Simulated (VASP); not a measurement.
# LiSb3 (Pm-3m) in VASP: single point with PBE

Aim: the single point of LiSb3 with PBE.

Everything below comes from runs of VASP 6.6.1. Logs are shortened: lines on timing, memory, paths and dates and some standing lists are left out, and cuts for length are marked.

## 1. The cell of the first run

Symmetry: Pm-3m, No. 221, cubic system. Conventional cell: a = 4.681 Å, b = 4.681 Å, c = 4.681 Å, α = 90.00°, β = 90.00°, γ = 90.00°. Within 4.4 Å of Li (site symmetry m-3m) lie 12 Sb at 3.31 Å. Sb (site symmetry 4/mmm) has 4 Li at 3.31 Å and 8 Sb at 3.31 Å within 4.4 Å.

## 2. Single point, PBE

File INCAR:

```
PREC = Accurate
ENCUT = 750
EDIFF = 1E-6
ISMEAR = 0
SIGMA = 0.05
LREAL = F
LASPH = T
NELM = 120
ALGO = Normal
ISIF = 2
LWAVE = F
LCHARG = T
GGA = PE
LELF = T
LVHAR = T
NBANDS = 17
GGA_COMPAT = F
```

File KPOINTS:

```
Automatic mesh
0
Gamma
  8 8 8
```

File POSCAR:

```
LiSb3
1.0
    4.6810210000      0.0000000000      0.0000000000
    0.0000000000      4.6810210000      0.0000000000
    0.0000000000      0.0000000000      4.6810210000
Li Sb
1 3
Direct
    0.0000000000      0.0000000000      0.0000000000
    0.5000000000      0.0000000000      0.5000000000
    0.0000000000      0.5000000000      0.5000000000
    0.5000000000      0.5000000000      0.0000000000
```

Potentials or basis: VASP PAW PBE potentials, release 64 (Li_sv, Sb).

Started as:

```bash
cat potpaw_PBE.64/Li_sv/POTCAR potpaw_PBE.64/Sb/POTCAR > POTCAR
mpirun -np 1 vasp_std > vasp.out
```

OUTCAR:

```text
PREC = Accurate
   ENCUT = 750
   EDIFF = 1E-6
   ISMEAR = 0
   LREAL = F
   LASPH = T
   NELM = 120
   ISIF = 2
   GGA = PE

 ion  position               nearest neighbor table
   1  0.000  0.000  0.000-
   2  0.500  0.000  0.500-   3 3.31   4 3.31   4 3.31   3 3.31   4 3.31   4 3.31   3 3.31   3 3.31

   3  0.000  0.500  0.500-   2 3.31   4 3.31   4 3.31   2 3.31   2 3.31   4 3.31   4 3.31   2 3.31

   4  0.500  0.500  0.000-   2 3.31   3 3.31   2 3.31   3 3.31   2 3.31   2 3.31   3 3.31   3 3.31

  LATTYP: Found a simple cubic cell.
 ALAT       =     4.6810210000

  Lattice vectors:

 A1 = (   4.6810210000,   0.0000000000,   0.0000000000)
 A2 = (   0.0000000000,   4.6810210000,   0.0000000000)
 A3 = (   0.0000000000,   0.0000000000,   4.6810210000)

Analysis of symmetry for initial positions (statically):
=====================================================================
 Subroutine PRICEL returns:
 Original cell was already a primitive cell.

 Routine SETGRP: Setting up the symmetry group for a
 simple cubic supercell.

 Subroutine GETGRP returns: Found 48 space group operations
 (whereof 48 operations were pure point group operations)
 out of a pool of 48 trial point group operations.

The static configuration has the point symmetry O_h .

Analysis of symmetry for dynamics (positions and initial velocities):
=====================================================================
 Subroutine PRICEL returns:
 Original cell was already a primitive cell.

 Routine SETGRP: Setting up the symmetry group for a
 simple cubic supercell.

 Subroutine GETGRP returns: Found 48 space group operations
 (whereof 48 operations were pure point group operations)
 out of a pool of 48 trial point group operations.

The dynamic configuration has the point symmetry O_h .

 Subroutine INISYM returns: Found 48 space group operations
 (whereof 48 operations are pure point group operations),
 and found     1 'primitive' translations

----------------------------------------------------------------------------------------

                                     Primitive cell

  volume of cell :     102.5703

  direct lattice vectors                    reciprocal lattice vectors
     4.681021000  0.000000000  0.000000000     0.213628608  0.000000000  0.000000000
     0.000000000  4.681021000  0.000000000     0.000000000  0.213628608  0.000000000
     0.000000000  0.000000000  4.681021000     0.000000000  0.000000000  0.213628608

  length of vectors
     4.681021000  4.681021000  4.681021000     0.213628608  0.213628608  0.213628608

  position of ions in fractional coordinates (direct lattice)
     0.000000000  0.000000000  0.000000000
     0.500000000  0.000000000  0.500000000
     0.000000000  0.500000000  0.500000000
     0.500000000  0.500000000  0.000000000

  ion indices of the primitive-cell ions
   primitive index   ion index
                 1           1
                 2           2
                 3           3
                 4           4

----------------------------------------------------------------------------------------

 KPOINTS: Automatic mesh

Automatic generation of k-mesh.
 Grid dimensions read from file:
 generate k-points for:    8    8    8

 Generating k-lattice:

  Cartesian coordinates                     Fractional coordinates (reciprocal lattice)
     0.026703576  0.000000000  0.000000000     0.125000000  0.000000000  0.000000000
     0.000000000  0.026703576  0.000000000     0.000000000  0.125000000  0.000000000
     0.000000000  0.000000000  0.026703576     0.000000000  0.000000000  0.125000000

  Length of vectors
     0.026703576  0.026703576  0.026703576

  Shift w.r.t. Gamma in fractional coordinates (k-lattice)
     0.000000000  0.000000000  0.000000000

 Subroutine IBZKPT returns following result:
 ===========================================

 Found     35 irreducible k-points:

 Following reciprocal coordinates:
            Coordinates               Weight
  0.000000  0.000000  0.000000      1.000000
  0.125000  0.000000  0.000000      6.000000
  0.250000  0.000000  0.000000      6.000000
  0.375000  0.000000  0.000000      6.000000
  0.500000  0.000000  0.000000      3.000000
  0.125000  0.125000  0.000000     12.000000
[... 16 lines left out ...]
  0.375000  0.375000  0.125000     24.000000
  0.500000  0.375000  0.125000     24.000000
 [... further k-points ...]
   k-points           NKPTS =     35   k-points in BZ     NKDIM =     35   number of bands    NBANDS=     17
   number of dos      NEDOS =    301   number of ions     NIONS =      4
   total plane-waves  NPLWV =  74088
   dimension x,y,z NGX =    42 NGY =   42 NGZ =   42
   dimension x,y,z NGXF=    84 NGYF=   84 NGZF=   84
   ions per type =               1   3
   NGX,Y,Z   is equivalent  to a cutoff of  14.92, 14.92, 14.92 a.u.
   NGXF,Y,Z  is equivalent  to a cutoff of  29.83, 29.83, 29.83 a.u.
 SYSTEM =  unknown system
   PREC   = accura    normal or accurate (medium, high low for compatibility)
   ISTART =      0    job   : 0-new  1-cont  2-samecut
   ICHARG =      2    charge: 1-file 2-atom 10-const
   ISPIN  =      1    spin polarized calculation?
   LNONCOLLINEAR =      F non collinear calculations
   LSORBIT =      F    spin-orbit coupling
   LASPH  =      T    aspherical Exc in radial PAW
   ENCUT  =  750.0 eV  55.12 Ry    7.42 a.u.  10.45 10.45 10.45*2*pi/ulx,y,z
   NELM   =    120;   NELMIN=  2; NELMDL= -5     # of ELM steps
   EDIFF  = 0.1E-05   stopping-criterion for ELM
   LREAL  =      F    real-space projection
[... 7 lines left out ...]
   TEBEG  =    0.0;   TEEND  =   0.0 temperature during run
   PSTRESS=    0.0 pullay stress
   NELECT =      18.0000    total number of electrons
   NUPDOWN=      -1.0000    fix difference up-down
   EMIN   =  10.00;   EMAX   =-10.00  energy-range for DOS
   EFERMI =   0.00;   METHOD = LEGACY
   ISMEAR =     0;   SIGMA  =   0.05  broadening in eV -4-tet -1-fermi 0-gaus
   EFERMI_NEDOS =   21; number of points for ismear=-14 and -15
   IALGO  =     38    algorithm
   IMIX   =      4    mixing-type and parameters
     AMIX     =   0.40;   BMIX     =  1.00
     AMIX_MAG =   1.60;   BMIX_MAG =  1.00
  volume/ion in A,a.u.               =      25.64       173.04
  Fermi-wavevector in a.u.,A,eV,Ry     =   0.916555  1.732037 11.429882  0.840073
  Thomas-Fermi vector in A             =   2.041423
   LORBIT       =      0    0 simple, 1 ext, 2 COOP (PROOUT), +10 PAW based schemes
   GGA     = PE    functional components
   LHFCALC =     F    Hartree Fock is set to
   AEXX    =    0.0000 exact exchange contribution
   IVDW    =     0    specifies the selected vdW correction
   LEPSILON=     F    determine dielectric tensor
   LRPA    =     F    only Hartree local field effects (RPA)
 non-spin polarized calculation
 Gauss-broadening in eV      SIGMA  =   0.05
  energy-cutoff  :      750.00
  volume of cell :      102.57
 maximum number of plane-waves:      4828
 NGX is ok and might be reduce to    42

 number of electron      17.9999994 magnetization

 Free energy of the ion-electron system (eV)
  ---------------------------------------------------
  ext. energy  EPLUGINS =         0.00000000
  ---------------------------------------------------
  free energy    TOTEN  =       -14.53217240 eV

  energy without entropy =      -14.53031045  energy(sigma->0) =      -14.53124142

 E-fermi :   6.8139     XC(G=0):  -9.4961

 val. band max:        6.7925458120   @ k =   0.5000   0.5000   0.1250
 cond. band min:       6.8894493436   @ k =   0.3750   0.3750   0.0000
 fundamental gap:      0.0969035316
 Fermi energy:         6.8138895596

 k-point     1 :       0.0000    0.0000    0.0000
  band No.  band energies     occupation
      1     -40.6346      2.00000
      2      -5.3477      2.00000
      3      -0.3777      2.00000
      4      -0.3777      2.00000
      5       2.7226      2.00000
      6       2.7226      2.00000
[... 9 lines left out ...]
     16      12.1470      0.00000
     17      12.3660      0.00000

 k-point     2 :       0.1250    0.0000    0.0000
  band No.  band energies     occupation
      1     -40.6346      2.00000
      2      -5.2548      2.00000
      3      -0.8397      2.00000
      4      -0.3449      2.00000
      5       2.8272      2.00000
      6       2.8272      2.00000
[... 9 lines left out ...]
     16      12.4495      0.00000
     17      12.7888      0.00000

 k-point     3 :       0.2500    0.0000    0.0000
  band No.  band energies     occupation
      1     -40.6346      2.00000
      2      -4.9843      2.00000
      3      -1.7390      2.00000
      4      -0.2622      2.00000
      5       3.1299      2.00000
      6       3.1299      2.00000
[... 9 lines left out ...]
     16      12.6951      0.00000
     17      13.5443      0.00000

 k-point     4 :       0.3750    0.0000    0.0000
  band No.  band energies     occupation
      1     -40.6346      2.00000
      2      -4.5812      2.00000
      3      -2.6026      2.00000
      4      -0.1735      2.00000
      5       3.5740      2.00000
      6       3.5740      2.00000
[... 9 lines left out ...]
     16      12.8505      0.00000
     17      12.8505      0.00000
[... 343 lines left out ...]
      1     -40.6346      2.00000
      2      -3.8091      2.00000
      3      -2.8003      2.00000
      4      -1.1816      2.00000
      5       2.9729      2.00000
      6       3.0643      2.00000
[... 9 lines left out ...]
     16      12.4569      0.00000
     17      13.0056      0.00000

 k-point    23 :       0.3750    0.3750    0.1250
  band No.  band energies     occupation
      1     -40.6346      2.00000
      2      -3.6846      2.00000
      3      -2.3666      2.00000
      4      -1.8103      2.00000
      5       2.5011      2.00000
      6       3.0306      2.00000
[... 9 lines left out ...]
     16      12.2553      0.00000
     17      14.0548      0.00000

 k-point    24 :       0.5000    0.3750    0.1250
  band No.  band energies     occupation
      1     -40.6346      2.00000
      2      -3.3361      2.00000
      3      -2.6401      2.00000
      4      -1.9270      2.00000
      5       2.3002      2.00000
      6       3.1543      2.00000
[... 9 lines left out ...]
     16      12.9281      0.00000
     17      13.3809      0.00000

 [... further k-points ...]
[... 5 lines left out ...]
  --------------------------------------------------------------------------------------
  -------------------------------------------------------------------------------------
  Total       -0.1482810     -0.1482810     -0.1482810      0.0000000     -0.0000000      0.0000000
  in kB       -2.3161900     -2.3161900     -2.3161900      0.0000000     -0.0000000      0.0000000
  external PRESSURE =      -2.3161900 kB  Pullay stress =       0.0000000 kB

 VOLUME and BASIS-vectors are now :
 -----------------------------------------------------------------------------
  energy-cutoff  :      750.00
  volume of cell :      102.57
      direct lattice vectors                 reciprocal lattice vectors
     4.681021000  0.000000000  0.000000000     0.213628608  0.000000000  0.000000000
     0.000000000  4.681021000  0.000000000     0.000000000  0.213628608  0.000000000
     0.000000000  0.000000000  4.681021000     0.000000000  0.000000000  0.213628608

 POSITION                                       TOTAL-FORCE (eV/Angst)
 -----------------------------------------------------------------------------------
      0.00000      0.00000      0.00000         0.000000      0.000000      0.000000
      2.34051      0.00000      2.34051         0.000000      0.000000      0.000000
      0.00000      2.34051      2.34051         0.000000      0.000000      0.000000
      2.34051      2.34051      0.00000         0.000000      0.000000      0.000000
 -----------------------------------------------------------------------------------
    total drift:                               -0.000000     -0.000000      0.000000

  FREE ENERGIE OF THE ION-ELECTRON SYSTEM (eV)
  ---------------------------------------------------
  free  energy   TOTEN  =       -14.5321723992 eV

  energy  without entropy=      -14.5303104460  energy(sigma->0) =      -14.53124142
```

Run time: 94 s. Hardware: 1 thread of Intel Xeon (Emerald Rapids), shared host; peak memory 0.3 GiB.

Results:

```yaml
Free_energy: -14.5322 eV
Pressure: -0.2 GPa
Band_gap_on_the_k_mesh: zero (bands 9 and 10 overlap by 2.25 eV)
```

Levels at points of the mesh, in eV from the Fermi level:
| k point | band 5 | band 6 | band 7 | band 8 | band 9 | band 10 | band 11 | band 12 | band 13 | band 14 |
| --- | --- | --- | --- | --- | --- | --- | --- | --- | --- | --- |
| (0.00, 0.00, 0.00) | -4.09 | -4.09 | -4.09 | 0.90 | 0.91 | 0.91 | 0.91 | 2.72 | 2.72 | 2.72 |
| (0.50, 0.00, 0.00) | -2.94 | -2.94 | -1.46 | -1.46 | -1.14 | -0.93 | -0.56 | 2.63 | 2.63 | 4.08 |
| (0.50, 0.50, 0.00) | -4.82 | -2.34 | -1.28 | -0.93 | -0.93 | -0.83 | -0.83 | 2.88 | 3.80 | 4.15 |
| (0.50, 0.50, 0.50) | -5.93 | -4.58 | -4.58 | -4.58 | 0.54 | 4.07 | 4.07 | 4.42 | 4.42 | 4.42 |

Caveat: spin-orbit coupling is left out, which moves the levels of the heavy elements.

The gap in the log of VASP goes by the Fermi energy; the results here count the filled bands.